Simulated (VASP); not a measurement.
Set up this calculation in VASP 6.6.1, as the native input.

```
Task                   : single point
Functional             : PBEsol
Potentials or basis    : VASP PAW PBE potentials, release 64 (Na_pv, H, F)
Cutoff                 : 520 eV
k mesh                 : 8 × 8 × 8
Occupations            : gaussian, width 0.01 eV
Spin                   : no spin polarisation
Dipole correction      : no
Further INCAR settings : ALGO = Normal; EDIFF = 1e-06; NBANDS = 19
```

The structure of NaHF2 lies in POSCAR:

```
NaHF2
1.0
    1.6052587543      0.9267965739      4.5746513752
   -1.6052587543      0.9267965739      4.5746513752
    0.0000000000     -1.8535931478      4.5746513752
Na H F
1 1 2
Direct
    0.0000000000      0.0000000000      0.0000000000
    0.5000000000      0.5000000000      0.5000000000
    0.4178175815      0.4178175815      0.4178175815
    0.5821824185      0.5821824185      0.5821824185
```

The input as run:

INCAR

```
PREC = Accurate
ENCUT = 520
EDIFF = 1E-6
ISMEAR = 0
SIGMA = 0.01
LREAL = False
LASPH = True
NELM = 80
ALGO = Normal
ISIF = 2
LWAVE = False
LCHARG = True
GGA = PS
LELF = True
LVHAR = True
NBANDS = 19
```

KPOINTS

```
regular mesh
0
Gamma
  8 8 8
```

Potentials or basis: VASP PAW PBE potentials, release 64 (Na_pv, H, F).

Run with:

```console
$ cat potpaw_PBE.64/Na_pv/POTCAR potpaw_PBE.64/H/POTCAR potpaw_PBE.64/F/POTCAR > POTCAR
$ mpirun -np 1 vasp_std > vasp.out
```

It gave:

```json
{
 "Pressure": "7.1 GPa",
 "Largest force": "0.045 eV/Å",
 "Band gap on the k mesh": "7.41 eV (least direct gap 7.67 eV)"
}
```

Caveat: the cell stands under pressure; the PAW data sets were made with another functional, which shifts forces and pressure a little.

It took 73 s on 1 thread of Intel(R) Xeon(R) Platinum 8488C (Sapphire Rapids), with other jobs on the host, peak memory 0.24 GiB.
